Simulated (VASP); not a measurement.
**GaP: single point with r2SCAN+rVV10**

The system is GaP.

```
Ga P
1.0
     0.00000    2.71830    2.71830
     2.71830    0.00000    2.71830
     2.71830    2.71830    0.00000
Ga P
1 1
Direct
  0.00000 0.00000 0.00000
  0.25000 0.25000 0.25000
```

- Program: VASP 6.6.1
- Task: single point
- Functional: r2SCAN
- Dispersion: rVV10
- Potentials or basis: VASP PAW PBE potentials, release 64 (Ga_d, P)
- Cutoff: 550 eV
- k mesh: 10 × 10 × 10
- Occupations: gaussian, width 0.02 eV
- Spin: no spin polarisation

* Pressure: -0.1 GPa
* Band gap on the k mesh: 1.81 eV (least direct gap 2.39 eV)

Levels at points of the mesh, in eV from the valence-band top:
| k point | band 5 | band 6 | band 7 | band 8 | band 9 | band 10 | band 11 | band 12 | band 13 | band 14 |
| --- | --- | --- | --- | --- | --- | --- | --- | --- | --- | --- |
| (0.00, 0.00, 0.00) | -14.87 | -13.09 | 0.00 | 0.00 | 0.00 | 2.39 | 4.18 | 4.18 | 4.18 | 9.41 |
| (0.50, 0.00, 0.00) | -14.86 | -10.90 | -6.91 | -1.18 | -1.18 | 2.04 | 5.03 | 5.03 | 8.77 | 11.65 |
| (0.50, 0.50, 0.00) | -14.85 | -9.95 | -7.00 | -2.84 | -2.84 | 1.84 | 2.06 | 11.41 | 11.41 | 12.04 |

Run time: 2.7 min on 1 thread of Intel Xeon 8481C (shared host), peak memory 0.3 GiB.

Caveat: the PAW data sets were made with another functional, which shifts forces and pressure a little. A k mesh can miss the band edges.
